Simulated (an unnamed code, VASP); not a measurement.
# Ga in VASP and in the unnamed code

```
Ga
1.0
     3.02450    0.00000    0.00000
    -1.51225    2.61930    0.00000
     0.00000    0.00000    9.40258
Ga
4
Direct
  0.00000 0.00000 0.00000
  0.00000 0.00000 0.50000
  0.33333 0.66667 0.25000
  0.66667 0.33333 0.75000
```

Alike in both runs: task single point; functional r2SCAN; k mesh 14 × 14 × 4; occupations fermi-dirac, width 0.1 eV; no spin polarisation.

|  | VASP | unnamed code |
| --- | --- | --- |
| version | VASP 6.6.1 | unnamed code |
| potentials or method | VASP PAW PBE potentials, release 64 (Ga_d) | plane waves (500 eV) with PAW, scalar-relativistic |
| plane-wave cutoff (eV) | 520 | 500 |
| valence electrons in the cell | 52 | 52 |

|  | VASP | unnamed code | unnamed code less VASP |
| --- | --- | --- | --- |
| pressure (GPa) | -1.9 | -1.9 | -0.01 |
| traceless stress, the component that is largest in VASP (GPa) | -0.37 | -0.33 | +0.040 |

VASP's potentials were made for PBE, not for r2SCAN.

Cost of the runs:

- unnamed code: 28 s of wall time on 1 thread of an Intel Xeon Platinum 8259CL (Skylake/Cascade Lake), started by `dft run input.yaml --threads 1 --pin off --max-ram 3584MiB --backend cpu --events-out ev --progress --plain --runs-dir out`.

Each time is that of a single run on a host shared with other jobs, which can slow it. A run may also have computed things that aren't shown. The unnamed code was a development build.
